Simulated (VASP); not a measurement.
# BiPt3 (Pm-3m) in VASP: single point with PBE

Aim: the single point of BiPt3 with PBE.

All numbers are computed with VASP 6.6.1; they aren't measurements. Logs are shortened: lines on timing, memory, paths and dates and some standing lists are left out, and cuts for length are marked.

## Step 1: The cell of the first run

The structure is cubic, space group Pm-3m (No. 221). Conventional cell: a = 4.126 Å, b = 4.126 Å, c = 4.126 Å, α = 90.00°, β = 90.00°, γ = 90.00°. Bi (site symmetry m-3m) has 12 Pt at 2.92 Å within 3.8 Å. Within 3.8 Å of Pt (site symmetry 4/mmm) lie 4 Bi at 2.92 Å and 8 Pt at 2.92 Å.

## Step 2: Single point, PBE

File POSCAR:

```
BiPt3
1.0
    4.1256850000      0.0000000000      0.0000000000
    0.0000000000      4.1256850000      0.0000000000
    0.0000000000      0.0000000000      4.1256850000
Bi Pt
1 3
Direct
    0.0000000000      0.0000000000      0.0000000000
    0.0000000000      0.5000000000      0.5000000000
    0.5000000000      0.0000000000      0.5000000000
    0.5000000000      0.5000000000      0.0000000000
```

File INCAR.step1:

```
PREC = Accurate
ENCUT = 400
EDIFF = 1E-6
ISMEAR = -1
SIGMA = 0.0342
LREAL = False
LASPH = True
NELM = 120
ALGO = Normal
ISIF = 2
LWAVE = False
LCHARG = True
LMAXMIX = 4
GGA = PE
NBANDS = 30
GGA_COMPAT = False
NEDOS = 2001
LORBIT = 11
```

File KPOINTS.step1:

```
Automatic mesh
0
Gamma
  8 8 8
```

File INCAR.step2:

```
PREC = Accurate
ENCUT = 400
EDIFF = 1E-6
ISMEAR = -5
SIGMA = 0.0342
LREAL = False
LASPH = True
NELM = 120
ALGO = Normal
ISIF = 2
LWAVE = False
LCHARG = False
LMAXMIX = 4
GGA = PE
LORBIT = 11
NBANDS = 30
NEDOS = 2001
ICHARG = 11
GGA_COMPAT = False
```

File KPOINTS.step2:

```
Automatic mesh
0
Gamma
  12 12 12
```

Potentials or basis: VASP PAW PBE potentials, release 64 (Bi_d, Pt).

The run is started by

```
cat potpaw_PBE.64/Bi_d/POTCAR potpaw_PBE.64/Pt/POTCAR > POTCAR
cp INCAR.step1 INCAR
cp KPOINTS.step1 KPOINTS
mpirun -np 1 vasp_std > vasp.out
cp INCAR.step2 INCAR
cp KPOINTS.step2 KPOINTS
mpirun -np 1 vasp_std > vasp.out
```

OUTCAR:

```text
PREC = Accurate
   ENCUT = 400
   EDIFF = 1E-6
   ISMEAR = -5
   LREAL = False
   LASPH = True
   NELM = 120
   ISIF = 2
   GGA = PE
   LORBIT = 11
   ICHARG = 11

 ion  position               nearest neighbor table
   1  0.000  0.000  0.000-   2 2.92   3 2.92   4 2.92   2 2.92   3 2.92   2 2.92   4 2.92   2 2.92
                             3 2.92   4 2.92   3 2.92   4 2.92
   2  0.000  0.500  0.500-   1 2.92   3 2.92   4 2.92   1 2.92   4 2.92   1 2.92   3 2.92   1 2.92
                             3 2.92   4 2.92   4 2.92   3 2.92
   3  0.500  0.000  0.500-   1 2.92   2 2.92   4 2.92   1 2.92   4 2.92   2 2.92   4 2.92   4 2.92
                             1 2.92   2 2.92   1 2.92   2 2.92
   4  0.500  0.500  0.000-   1 2.92   2 2.92   3 2.92   2 2.92   3 2.92   1 2.92   3 2.92   3 2.92
                             1 2.92   2 2.92   2 2.92   1 2.92

  LATTYP: Found a simple cubic cell.
 ALAT       =     4.1256850000

  Lattice vectors:

 A1 = (   4.1256850000,   0.0000000000,   0.0000000000)
 A2 = (   0.0000000000,   4.1256850000,   0.0000000000)
 A3 = (   0.0000000000,   0.0000000000,   4.1256850000)

Analysis of symmetry for initial positions (statically):
=====================================================================
 Subroutine PRICEL returns:
 Original cell was already a primitive cell.

 Routine SETGRP: Setting up the symmetry group for a
 simple cubic supercell.

 Subroutine GETGRP returns: Found 48 space group operations
 (whereof 48 operations were pure point group operations)
 out of a pool of 48 trial point group operations.

The static configuration has the point symmetry O_h .

Analysis of symmetry for dynamics (positions and initial velocities):
=====================================================================
 Subroutine PRICEL returns:
 Original cell was already a primitive cell.

 Routine SETGRP: Setting up the symmetry group for a
 simple cubic supercell.

 Subroutine GETGRP returns: Found 48 space group operations
 (whereof 48 operations were pure point group operations)
 out of a pool of 48 trial point group operations.

The dynamic configuration has the point symmetry O_h .

 Subroutine INISYM returns: Found 48 space group operations
 (whereof 48 operations are pure point group operations),
 and found     1 'primitive' translations

----------------------------------------------------------------------------------------

                                     Primitive cell

  volume of cell :      70.2244

  direct lattice vectors                    reciprocal lattice vectors
     4.125685000  0.000000000  0.000000000     0.242383992  0.000000000  0.000000000
     0.000000000  4.125685000  0.000000000     0.000000000  0.242383992  0.000000000
     0.000000000  0.000000000  4.125685000     0.000000000  0.000000000  0.242383992

  length of vectors
     4.125685000  4.125685000  4.125685000     0.242383992  0.242383992  0.242383992

  position of ions in fractional coordinates (direct lattice)
     0.000000000  0.000000000  0.000000000
     0.000000000  0.500000000  0.500000000
     0.500000000  0.000000000  0.500000000
     0.500000000  0.500000000  0.000000000

  ion indices of the primitive-cell ions
   primitive index   ion index
                 1           1
                 2           2
                 3           3
                 4           4

----------------------------------------------------------------------------------------

 KPOINTS: Automatic mesh

Automatic generation of k-mesh.
 Grid dimensions read from file:
 generate k-points for:   12   12   12

 Generating k-lattice:

  Cartesian coordinates                     Fractional coordinates (reciprocal lattice)
     0.020198666  0.000000000  0.000000000     0.083333333  0.000000000  0.000000000
     0.000000000  0.020198666  0.000000000     0.000000000  0.083333333  0.000000000
     0.000000000  0.000000000  0.020198666     0.000000000  0.000000000  0.083333333

  Length of vectors
     0.020198666  0.020198666  0.020198666

  Shift w.r.t. Gamma in fractional coordinates (k-lattice)
     0.000000000  0.000000000  0.000000000

 TETIRR: Found    854 inequivalent tetrahedra from    10368

 Subroutine IBZKPT returns following result:
 ===========================================

 Found     84 irreducible k-points:

 Following reciprocal coordinates:
            Coordinates               Weight
  0.000000  0.000000  0.000000      1.000000
  0.083333  0.000000  0.000000      6.000000
  0.166667  0.000000  0.000000      6.000000
  0.250000  0.000000  0.000000      6.000000
  0.333333  0.000000  0.000000      6.000000
  0.416667  0.000000  0.000000      6.000000
[... 16 lines left out ...]
  0.333333  0.333333  0.000000     12.000000
  0.416667  0.333333  0.000000     24.000000
 [... further k-points ...]
   k-points           NKPTS =     84   k-points in BZ     NKDIM =     84   number of bands    NBANDS=     30
   number of dos      NEDOS =   2001   number of ions     NIONS =      4
   total plane-waves  NPLWV =  21952
   dimension x,y,z NGX =    28 NGY =   28 NGZ =   28
   dimension x,y,z NGXF=    56 NGYF=   56 NGZF=   56
   ions per type =               1   3
   NGX,Y,Z   is equivalent  to a cutoff of  11.28, 11.28, 11.28 a.u.
   NGXF,Y,Z  is equivalent  to a cutoff of  22.57, 22.57, 22.57 a.u.
 SYSTEM =  unknown system
   PREC   = accura    normal or accurate (medium, high low for compatibility)
   ISTART =      0    job   : 0-new  1-cont  2-samecut
   ICHARG =     11    charge: 1-file 2-atom 10-const
   ISPIN  =      1    spin polarized calculation?
   LNONCOLLINEAR =      F non collinear calculations
   LSORBIT =      F    spin-orbit coupling
   LASPH  =      T    aspherical Exc in radial PAW
   ENCUT  =  400.0 eV  29.40 Ry    5.42 a.u.   6.73  6.73  6.73*2*pi/ulx,y,z
   NELM   =    120;   NELMIN=  2; NELMDL=  0     # of ELM steps
   EDIFF  = 0.1E-05   stopping-criterion for ELM
   LREAL  =      F    real-space projection
   EDIFFG = 0.1E-04   stopping-criterion for IOM
   NSW    =      0    number of steps for IOM
   IBRION =     -1    ionic relax: 0-MD 1-quasi-New 2-CG
   NFREE  =      0    steps in history (QN), initial steepest desc. (CG)
   ISIF   =      2    stress and relaxation
   ISYM   =      2    0-nonsym 1-usesym 2-fastsym
   POTIM  = 0.5000    time-step for ionic-motion
   TEBEG  =    0.0;   TEEND  =   0.0 temperature during run
   PSTRESS=    0.0 pullay stress
   NELECT =      45.0000    total number of electrons
   NUPDOWN=      -1.0000    fix difference up-down
   EMIN   =  10.00;   EMAX   =-10.00  energy-range for DOS
   EFERMI =   0.00;   METHOD = LEGACY
   ISMEAR =    -5;   SIGMA  =   0.03  broadening in eV -4-tet -1-fermi 0-gaus
   EFERMI_NEDOS =   21; number of points for ismear=-14 and -15
   IALGO  =     38    algorithm
   IMIX   =      4    mixing-type and parameters
     AMIX     =   0.40;   BMIX     =  1.00
     AMIX_MAG =   1.60;   BMIX_MAG =  1.00
  volume/ion in A,a.u.               =      17.56       118.47
  Fermi-wavevector in a.u.,A,eV,Ry     =   1.411398  2.667156 27.103421  1.992045
  Thomas-Fermi vector in A             =   2.533254
   LORBIT       =     11    0 simple, 1 ext, 2 COOP (PROOUT), +10 PAW based schemes
   GGA     = PE    functional components
   LHFCALC =     F    Hartree Fock is set to
   AEXX    =    0.0000 exact exchange contribution
   IVDW    =     0    specifies the selected vdW correction
   LEPSILON=     F    determine dielectric tensor
   LRPA    =     F    only Hartree local field effects (RPA)
 non-spin polarized calculation
 Fermi weights with tetrahedron method with Bloechl corrections
  energy-cutoff  :      400.00
  volume of cell :       70.22
 maximum number of plane-waves:      1328
 NGX is ok and might be reduce to    28

 number of electron      44.9999996 magnetization

 Free energy of the ion-electron system (eV)
  ---------------------------------------------------
  ext. energy  EPLUGINS =         0.00000000
  ---------------------------------------------------
  free energy    TOTEN  =       -22.01639542 eV

  energy without entropy =      -22.01639542  energy(sigma->0) =      -22.01639542

 E-fermi :  11.1654     XC(G=0): -12.7585

 val. band max:       11.1546149485   @ k =   0.4167   0.2500   0.2500
 cond. band min:      11.0562590925   @ k =   0.0833   0.0000   0.0000
 fundamental gap:     -0.0983558560
 Fermi energy:        11.1653555340

 k-point     1 :       0.0000    0.0000    0.0000
  band No.  band energies     occupation
      1     -12.2631      2.00000
      2     -12.2631      2.00000
      3     -12.2453      2.00000
      4     -12.2453      2.00000
      5     -12.2453      2.00000
      6      -2.4955      2.00000
[... 22 lines left out ...]
     29      17.9303      0.00000
     30      17.9303      0.00000

 k-point     2 :       0.0833    0.0000    0.0000
  band No.  band energies     occupation
      1     -12.2623      2.00000
      2     -12.2605      2.00000
      3     -12.2452      2.00000
      4     -12.2447      2.00000
      5     -12.2447      2.00000
      6      -2.4384      2.00000
[... 22 lines left out ...]
     29      17.9845      0.00000
     30      18.3820      0.00000

 k-point     3 :       0.1667    0.0000    0.0000
  band No.  band energies     occupation
      1     -12.2602      2.00000
      2     -12.2535      2.00000
      3     -12.2448      2.00000
      4     -12.2429      2.00000
      5     -12.2429      2.00000
      6      -2.2723      2.00000
[... 682 lines left out ...]
     29      18.9001      0.00000
     30      19.2129      0.00000

 k-point    24 :       0.4167    0.3333    0.0000
  band No.  band energies     occupation
      1     -12.2524      2.00000
      2     -12.2394      2.00000
      3     -12.2375      2.00000
      4     -12.2360      2.00000
      5     -12.2111      2.00000
      6      -0.9950      2.00000
[... 22 lines left out ...]
     29      18.3419      0.00000
     30      19.6742      0.00000

 [... further k-points ...]

------------------------ aborting loop because EDIFF is reached ----------------------------------------

  FORCE on cell =-STRESS in cart. coord.  units (eV):
  Direction    XX          YY          ZZ          XY          YZ          ZX
  --------------------------------------------------------------------------------------
  -------------------------------------------------------------------------------------
  Total        2.8696512      2.8696512      2.8696512     -0.0000000     -0.0000000      0.0000000
  in kB       65.4713802     65.4713802     65.4713802     -0.0000000     -0.0000000      0.0000000
  external PRESSURE =      65.4713802 kB  Pullay stress =       0.0000000 kB

 VOLUME and BASIS-vectors are now :
 -----------------------------------------------------------------------------
  energy-cutoff  :      400.00
  volume of cell :       70.22
      direct lattice vectors                 reciprocal lattice vectors
     4.125685000  0.000000000  0.000000000     0.242383992  0.000000000  0.000000000
     0.000000000  4.125685000  0.000000000     0.000000000  0.242383992  0.000000000
     0.000000000  0.000000000  4.125685000     0.000000000  0.000000000  0.242383992

 POSITION                                       TOTAL-FORCE (eV/Angst)
 -----------------------------------------------------------------------------------
      0.00000      0.00000      0.00000         0.000000      0.000000      0.000000
      0.00000      2.06284      2.06284         0.000000      0.000000      0.000000
      2.06284      0.00000      2.06284         0.000000      0.000000      0.000000
      2.06284      2.06284      0.00000         0.000000      0.000000      0.000000
 -----------------------------------------------------------------------------------
    total drift:                                0.000000      0.000000      0.000000

  FREE ENERGIE OF THE ION-ELECTRON SYSTEM (eV)
  ---------------------------------------------------
  free  energy   TOTEN  =       -22.0163954169 eV

  energy  without entropy=      -22.0163954169  energy(sigma->0) =      -22.01639542

 total charge

# of ion       s       p       d       tot
------------------------------------------
    1        1.524   1.232  10.038  12.793
    2        0.606   0.452   8.166   9.223
    3        0.606   0.452   8.166   9.223
    4        0.606   0.452   8.166   9.223
--------------------------------------------------
tot          3.340   2.588  34.536  40.464
```

Run time: 94 s. Hardware: 1 thread of Intel Xeon 8481C, shared host; peak memory 0.23 GiB.

What came out:

* Valence electrons inside the program's atomic spheres: Bi 12.79; Pt 9.22

Levels at points of the mesh, in eV from the Fermi level:
```
           k point  band 19  band 20  band 21  band 22  band 23  band 24  band 25  band 26
(0.00, 0.00, 0.00)    -1.34    -1.34    -0.65    -0.62    -0.12    -0.12    -0.12     5.34
(0.50, 0.00, 0.00)    -2.45    -2.37    -1.25    -0.51    -0.12     2.57     2.57     4.87
(0.50, 0.50, 0.00)    -2.58    -2.15    -2.04    -1.87     0.45     0.45     3.31     4.92
(0.50, 0.50, 0.50)    -2.11    -2.11    -1.48    -0.70    -0.52    -0.52    -0.52     2.96
```

Caveat: spin-orbit coupling is left out, which moves the levels of the heavy elements.
